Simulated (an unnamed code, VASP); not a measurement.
# One calculation of W, two programs

File INCAR:

```
SYSTEM = W
  PREC = Accurate
  ENCUT = 520
  EDIFF = 1E-6
  ISMEAR = -1
  SIGMA = 0.1
  LREAL = .False.
  LASPH = .True.
  NELM = 60
  ALGO = Normal
  ISIF = 2
  LWAVE = .False.
  LCHARG = .False.
  GGA = CA
  NBANDS = 13
```

KPOINTS

```
Automatic mesh
0
Gamma
  14 14 14
  0 0 0
```

File POSCAR:

```
W
1.0
    2.6925513868      0.0000000000      0.0000000000
    0.0000000000      2.6925513868      0.0000000000
    0.0000000000      0.0000000000      2.6925513868
W
1
Direct
    0.0000000000      0.0000000000      0.0000000000
```

Input for the unnamed code:

```yaml
crystal:
  lattice:
    - [2.6925513868, 0.0, 0.0]
    - [0.0, 2.6925513868, 0.0]
    - [0.0, 0.0, 2.6925513868]
  atoms:
    - { symbol: W, position: [0.0, 0.0, 0.0] }
hamiltonian:
  xc: lda
  pseudopotentials:
    kind: paw
    paw:
      W: "pseudopotentials/W.paw"
basis:
  ecutwfc: 420
  fft_grid_basis: typed
kpoints:
  mp_grid: { grid: [14, 14, 14], shift: [0, 0, 0] }
magnetization:
  spin_polarized: false
scf:
  occupations: { method: fermi_dirac, width: 0.1 }
  lower_state_search: "off"
output:
  stress: true
```

Alike in both runs: task single point; functional LDA; k mesh 14 × 14 × 14; occupations fermi-dirac, width 0.1 eV; no spin polarisation.

|  | VASP | unnamed code |
| --- | --- | --- |
| version | VASP 6.6.1 | unnamed code |
| potentials or method | VASP PAW LDA potentials, release 64 (W_sv), cutoff 520 eV | plane waves (420 eV) with PAW, scalar-relativistic |
| valence electrons in the cell | 14 | 14 |

|  | VASP | unnamed code | unnamed code less VASP |
| --- | --- | --- | --- |
| pressure (GPa) | -20.5 | -21.4 | -0.96 |

LDA's correlation is that of Perdew and Zunger in VASP and of Perdew and Wang (1992) in the unnamed code.

Spin-orbit coupling is off throughout.

Time and hardware:

|  | unnamed code | VASP |
| --- | --- | --- |
| wall time | 0.69 s | not given |
| run on | 2 threads | 1 core |
| processor | Intel Xeon Platinum 8559C (Emerald Rapids) | Intel Xeon 6975P-C (Granite Rapids) |
| launch command | not recorded | `mpirun -np 1 vasp_std > vasp.out` |

Each time is that of a single run on a shared host, so it is rough. A run may also have computed things that aren't shown. The unnamed code was a development build.
